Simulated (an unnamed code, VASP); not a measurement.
## ZnS in VASP and in the unnamed code

The input INCAR:

```
PREC = Accurate
ENCUT = 600
EDIFF = 1E-6
ISMEAR = 0
SIGMA = 0.02
LREAL = Auto
LASPH = True
NELM = 80
ALGO = Normal
ISIF = 3
LWAVE = False
LCHARG = False
GGA = PE
IBRION = 2
NSW = 100
EDIFFG = -0.005
LUSENCCL = False
```

File KPOINTS:

```
Automatic mesh
0
Gamma
  12 12 1
```

POSCAR

```
ZnS
1.0
    3.8084693290      0.0000000000      0.0000000000
   -1.9042346645      3.2982311884      0.0000000000
    0.0000000000      0.0000000000     31.1363454900
Zn S
10 10
Direct
    0.0000000000      0.0000000000      0.5999836700
    0.6666666700      0.3333333300      0.2000780300
    0.6666666700      0.3333333300      0.8000149300
    0.3333333300      0.6666666700      0.6999305100
    0.0000000000      0.0000000000      0.3000227700
    0.0000000000      0.0000000000      0.0000136000
    0.3333333300      0.6666666700      0.9000480700
    0.6666666700      0.3333333300      0.5000402200
    0.3333333300      0.6666666700      0.1000893400
    0.3333333300      0.6666666700      0.4000062600
    0.0000000000      0.0000000000      0.0750664400
    0.0000000000      0.0000000000      0.6749316100
    0.3333333300      0.6666666700      0.9749092400
    0.3333333300      0.6666666700      0.4749772100
    0.6666666700      0.3333333300      0.5749715200
    0.3333333300      0.6666666700      0.7748568300
    0.6666666700      0.3333333300      0.2750108100
    0.3333333300      0.6666666700      0.1750283000
    0.0000000000      0.0000000000      0.3749820300
    0.6666666700      0.3333333300      0.8750375800
```

Input for the unnamed code:

```yaml
crystal:
  lattice:
    - [3.808469329, 0.0, 0.0]
    - [-1.9042346645, 3.2982311884, 0.0]
    - [0.0, 0.0, 31.13634549]
  atoms:
    - { symbol: Zn, position: [0.0, 0.0, 0.59998367] }
    - { symbol: Zn, position: [0.66666667, 0.33333333, 0.20007803] }
    - { symbol: Zn, position: [0.66666667, 0.33333333, 0.80001493] }
    - { symbol: Zn, position: [0.33333333, 0.66666667, 0.69993051] }
    - { symbol: Zn, position: [0.0, 0.0, 0.30002277] }
    - { symbol: Zn, position: [0.0, 0.0, 1.36e-05] }
    - { symbol: Zn, position: [0.33333333, 0.66666667, 0.90004807] }
    - { symbol: Zn, position: [0.66666667, 0.33333333, 0.50004022] }
    - { symbol: Zn, position: [0.33333333, 0.66666667, 0.10008934] }
    - { symbol: Zn, position: [0.33333333, 0.66666667, 0.40000626] }
    - { symbol: S, position: [0.0, 0.0, 0.07506644] }
    - { symbol: S, position: [0.0, 0.0, 0.67493161] }
    - { symbol: S, position: [0.33333333, 0.66666667, 0.97490924] }
    - { symbol: S, position: [0.33333333, 0.66666667, 0.47497721] }
    - { symbol: S, position: [0.66666667, 0.33333333, 0.57497152] }
    - { symbol: S, position: [0.33333333, 0.66666667, 0.77485683] }
    - { symbol: S, position: [0.66666667, 0.33333333, 0.27501081] }
    - { symbol: S, position: [0.33333333, 0.66666667, 0.1750283] }
    - { symbol: S, position: [0.0, 0.0, 0.37498203] }
    - { symbol: S, position: [0.66666667, 0.33333333, 0.87503758] }
basis:
  ecutwfc: 420
kpoints:
  mp_grid: { grid: [12, 12, 1] }
hamiltonian:
  xc: pbe
scf:
  occupations: { method: gaussian, width: 0.02 }
output:
  forces: true
  stress: true
  eigenvalues: true
  write_density: true
  write_potential: true
  elf: true
  volumetric_format: npy
relax:
  adjacent_minimum: "off"
  f_tol: 0.005
  max_steps: 80
  cell: { stress_tol: 0.05 }
```

Alike in both runs: task relaxation of cell and atoms; functional PBE; k mesh 12 × 12 × 1; occupations gaussian, width 0.02 eV; no spin polarisation.

|  | VASP | unnamed code |
| --- | --- | --- |
| version | VASP 6.6.1 | unnamed code |
| potentials or method | VASP PAW PBE potentials, release 64 (Zn, S) | scalar-relativistic, plane waves, PAW |
| plane-wave cutoff (eV) | 600 | 420 |
| valence electrons in the cell | 180 | 180 |

```csv
,VASP,unnamed code,unnamed code less VASP
"gap on the k mesh at the Fermi level, each at its own relaxed structure (eV)",2.02,2.03,+0.002
relaxed volume (Å³/atom),20.19,20.17,-0.028
relaxed length of the cell vector where the two differ most in proportion (Å),31.469,31.449,-0.0201
```

Time and hardware:

- unnamed code: 267 s of wall time on 4 threads of an Intel Xeon at 2.5 GHz (Skylake/Cascade Lake), started by `dft run input.yaml --threads 4 --pin off --max-ram 10240MiB --backend cpu --events-out ev --progress --plain --runs-dir out`.

Each run was timed once on a shared host, so it is rough. The unnamed code's time covers its whole relaxation, of 5 steps. The unnamed code was a development build.
